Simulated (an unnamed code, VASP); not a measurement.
# One calculation of AlP, two programs

```
CELL_PARAMETERS angstrom
0.00000 2.73926 2.78418
2.73926 0.00000 2.78418
2.73926 2.73926 0.00000
ATOMIC_POSITIONS crystal
Al 0.00000 0.00000 0.00000
P 0.25000 0.25000 0.25000
```

Change from the starting cell: uniaxial_z strain +1.6%.

Alike in both runs: task single point; functional PBE; k mesh 8 × 8 × 8; occupations fermi-dirac, width 0.02 eV; no spin polarisation.

```csv
,VASP,unnamed code
version,VASP 6.6.1,unnamed code
potentials or method,"VASP PAW PBE potentials, release 64 (Al, P)","plane waves, PAW"
plane-wave cutoff (eV),500,420
valence electrons in the cell,8,8
```

```tsv
	VASP	unnamed code	unnamed code less VASP
gap on the k mesh at the Fermi level (eV)	1.58	1.58	+0.002
pressure (GPa)	-0.1	0.0	+0.09
traceless stress, the component that is largest in VASP (GPa)	-0.72	-0.72	+0.003
```

With one functional, cell and mesh, what is left measures potentials, basis and numerics.

How long it took:

|  | VASP | unnamed code |
| --- | --- | --- |
| wall time | not given | 0.92 s |
| run on | 1 core | 4 threads |
| processor | Intel Xeon 8259CL | Intel Xeon Platinum 8488C (Sapphire Rapids) |
| launch command | `mpirun -np 1 vasp_std > vasp.out` | `dft run input.yaml --threads 4 --pin off --max-ram 4608MiB --backend cpu --events-out ev --progress --plain --runs-dir out` |

Each time is that of a single run on a host shared with other jobs, which can slow it. A run may also have computed things that aren't shown. The unnamed code was a development build.
